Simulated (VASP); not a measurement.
The system is AlAs4.

```
CELL_PARAMETERS angstrom
4.67196 0.00000 0.00000
0.00000 4.67196 0.00000
0.00000 0.00000 5.17127
ATOMIC_POSITIONS crystal
Al 0.00000 0.00000 0.50000
As 0.00000 0.50000 0.82937
As 0.50000 0.00000 0.17063
As 0.50000 0.50000 0.00000
As 0.00000 0.00000 0.00000
```

The cell was generated, and may not be a known phase.

```yaml
Program: VASP 6.6.1
Task: relaxation of cell and atoms
Functional: PBE
Potentials_or_basis: VASP PAW PBE potentials, release 64 (Al, As)
Cutoff: 500 eV
k_mesh: 4 × 4 × 3
Occupations: gaussian, width 0.2 eV
Spin: no spin polarisation
```

At the start: pressure 12.7 GPa; volume 22.57 Å³/atom.

Task: Where does the relaxation end?

Result: Over 15 steps the energy falls by 207.5 meV/atom and the volume is 24.50 Å³/atom (+8.5 %); space group P-4m2 (No. 115, to 0.1 Å) before and after.

Step by step:
```
step  energy change (eV)  largest force (eV/Å)  pressure (GPa)  volume (Å³)
   1              0.0000                1.9300           12.73       112.87
   2             -0.6817                0.1989           -4.06       144.76
   3             -0.8354                0.6124           -0.47       133.58
   4             -0.8844                0.5241           -0.38       133.00
   5             -0.9349                0.2665           -0.15       131.80
   6             -0.9366                0.2130           -0.08       131.52
   7             -0.9563                0.1691           -0.31       130.93
   8             -0.9983                0.1242           -0.97       129.07
   9             -0.9698                0.1295           -1.70       125.11
  10             -1.0097                0.0861           -1.22       127.90
  11             -1.0217                0.0928           -0.80       126.18
  12             -1.0316                0.0972            0.05       123.01
  13             -1.0317                0.0971            0.13       122.71
  14             -1.0343                0.0778            0.14       122.67
  15             -1.0377                0.0200            0.16       122.52
```

Final structure:
```xyz
5
Lattice="4.8472 0.0000 0.0000 0.0000 4.8472 0.0000 0.0000 0.0000 5.2148" Properties=species:S:1:pos:R:3 pbc="T T T"
Al    0.0000    0.0000    2.6074
As    0.0000    2.4236    3.9456
As    2.4236    0.0000    1.2692
As    2.4236    2.4236    5.2148
As    0.0000    0.0000    5.2148
```

Caveat: the k points lie up to 0.40 Å⁻¹ apart in the final cell, too coarse for converged energies and pressures of a metal; an odd number of electrons without spin polarisation forces a metal; a magnetic or distorted state may lie lower.

The PBE cell relaxation behind this (5 atoms in its input) took 3.4 min on one MPI rank of Intel Xeon 8481C. The command was `mpirun -np 1 vasp_std > vasp.out`. The host was shared with other jobs, which can slow a run.
